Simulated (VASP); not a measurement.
KBr, 2 atoms in the cell. It takes space group Fm-3m (No. 225, cubic). The conventional cell has a = 6.705 Å, b = 6.705 Å, c = 6.705 Å, α = 90.00°, β = 90.00°, γ = 90.00°. Within 4.4 Å of K (site symmetry m-3m) lie 6 Br at 3.35 Å. Within 4.4 Å of Br (site symmetry m-3m) lie 6 K at 3.35 Å. 

```yaml
Program: VASP 6.6.1
Task: single point
Functional: PBE
Potentials_or_basis: VASP PAW PBE potentials, release 64 (K_sv, Br)
Cutoff: 500 eV
k_mesh: 6 × 6 × 6
Occupations: gaussian, width 0.02 eV
Spin: no spin polarisation
Dipole_correction: no
Further_INCAR_settings: ALGO = Normal; EDIFF = 1e-06; NBANDS = 15
```

Potentials or basis: VASP PAW PBE potentials, release 64 (K_sv, Br).

Launch:

```sh
$ cat potpaw_PBE.64/K_sv/POTCAR potpaw_PBE.64/Br/POTCAR > POTCAR
$ mpirun -np 1 vasp_std > vasp.out
```

Hardware: 1 thread of Intel Xeon 8481C, with other jobs on the host.

Problem. How long does it take, and how much memory?

Solution. Run time: 45 s on 1 thread of Intel Xeon 8481C (shared host), peak memory 0.2 GiB. Counts: scf iterations 13, k points 16.
